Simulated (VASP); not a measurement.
N: single point with PBEsol

System: N, in a box.

```
N
1.0
    10.50000    0.00000    0.00000
     0.00000   11.00000    0.00000
     0.00000    0.00000   11.50000
N
1
Direct
  0.50000 0.50455 0.50000
```

```
Program             : VASP 6.6.1
Task                : single point
Functional          : PBEsol
Potentials or basis : VASP PAW PBE potentials, release 64 (N)
Cutoff              : 520 eV
k mesh              : 1 × 1 × 1
Occupations         : gaussian, width 0.005 eV
Spin                : collinear spin, ferromagnetic start
Starting moments    : [3.1] μB
```

The gap between the frontier levels is 4.25 eV, the net moment is 3.00 μB per cell and the site moments are N +1.94 μB. The valence electrons inside the program's atomic spheres are N 3.27.

Levels at points of the mesh, in eV from the valence-band top:
Spin up:
```csv
k point,band 2,band 3,band 4,band 5,band 6,band 7
"(0.00, 0.00, 0.00)",0.00,0.00,0.00,7.84,9.00,9.03
```
Spin down:
| k point | band 1 | band 2 | band 3 | band 4 |
| --- | --- | --- | --- | --- |
| (0.00, 0.00, 0.00) | -6.90 | 4.25 | 4.25 | 4.25 |

It took 120 s on 1 thread of Intel Xeon 8481C (shared host), peak memory 1.3 GiB.
